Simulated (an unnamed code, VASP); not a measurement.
CdBiO4 in VASP and in the unnamed code

INCAR

```
PREC = Accurate
ENCUT = 600
EDIFF = 1E-7
ISMEAR = 0
SIGMA = 0.1
LREAL = F
LASPH = T
NELM = 80
ALGO = Normal
ISIF = 3
LWAVE = F
LCHARG = F
GGA = PE
IBRION = 2
NSW = 90
EDIFFG = -0.04
```

Contents of KPOINTS:

```
regular mesh
0
Gamma
  4 4 4
```

File POSCAR:

```
CdBiO4
1.0
    0.0000000000      3.4808164800      3.4808164800
    3.4808164800      0.0000000000      3.4808164800
    3.4808164800      3.4808164800      0.0000000000
Cd Bi O
1 1 4
Direct
    0.2500000000      0.2500000000      0.2500000000
    0.0000000000      0.0000000000      0.0000000000
    0.6238817100      0.6238817100      0.6238817100
    0.1283548800      0.6238817100      0.6238817100
    0.6238817100      0.1283548800      0.6238817100
    0.6238817100      0.6238817100      0.1283548800
```

Input for the unnamed code:

```yaml
crystal:
  lattice:
    - [0.0, 3.48081648, 3.48081648]
    - [3.48081648, 0.0, 3.48081648]
    - [3.48081648, 3.48081648, 0.0]
  atoms:
    - { symbol: Cd, position: [0.25, 0.25, 0.25] }
    - { symbol: Bi, position: [0.0, 0.0, 0.0] }
    - { symbol: O, position: [0.62388171, 0.62388171, 0.62388171] }
    - { symbol: O, position: [0.12835488, 0.62388171, 0.62388171] }
    - { symbol: O, position: [0.62388171, 0.12835488, 0.62388171] }
    - { symbol: O, position: [0.62388171, 0.62388171, 0.12835488] }
basis:
  ecutwfc: 420
kpoints:
  mp_grid: { grid: [4, 4, 4] }
hamiltonian:
  xc: pbe
scf:
  occupations: { method: gaussian, width: 0.1 }
  lower_state_search: "off"
output:
  forces: true
  stress: true
  eigenvalues: true
relax:
  adjacent_minimum: "off"
  f_tol: 0.04
  max_steps: 70
  cell: { stress_tol: 0.4 }
```

Change from the starting cell: species swapped into the GdInNi4 type (F-43m, No. 216).

Alike in both runs: task relaxation of cell and atoms; functional PBE; k mesh 4 × 4 × 4; occupations gaussian, width 0.1 eV; no spin polarisation.

|  | VASP | unnamed code |
| --- | --- | --- |
| version | VASP 6.6.1 | unnamed code |
| potentials or method | VASP PAW PBE potentials, release 64 (Cd, Bi_d, O) | scalar-relativistic, plane waves, PAW |
| plane-wave cutoff (eV) | 600 | 420 |
| valence electrons in the cell | 51 | 59 |

The unnamed code gave:

```
gap on the k mesh at the Fermi level, each at its own relaxed structure (eV)  : none
relaxed volume (Å³/atom)                                                      : 12.62
relaxed length of the cell vector where the two differ most in proportion (Å) : 4.749
```

**Question.** Which values does VASP return?

**Answer.** gap on the k mesh at the Fermi level, each at its own relaxed structure (eV): none; relaxed volume (Å³/atom): 12.64; relaxed length of the cell vector where the two differ most in proportion (Å): 4.752.

A gap of «none» marks a metal or a gap that the smearing closes. VASP's potentials hold 51 valence electrons a cell and the unnamed code's 59, so a difference there can come from the potentials and not from the codes.

The k mesh is coarse, so the values compare programs but aren't converged. Spin-orbit coupling is off throughout.

Run times:

|  | VASP | unnamed code |
| --- | --- | --- |
| wall time | not given | 18 s |
| run on | 1 core | 1 thread |
| processor | Intel Xeon 6975P-C (Granite Rapids) | Arm Neoverse V2 |
| launch command | `mpirun -np 1 vasp_std > vasp.out` | `dft run input.yaml --threads 1 --pin off --max-ram 2560MiB --backend cpu --events-out ev --progress --plain --runs-dir out` |

Each time is that of a single run on a shared host, so it is rough. The unnamed code's time covers its whole relaxation, of 7 steps. The unnamed code was a development build. These times show the scale of the cost.
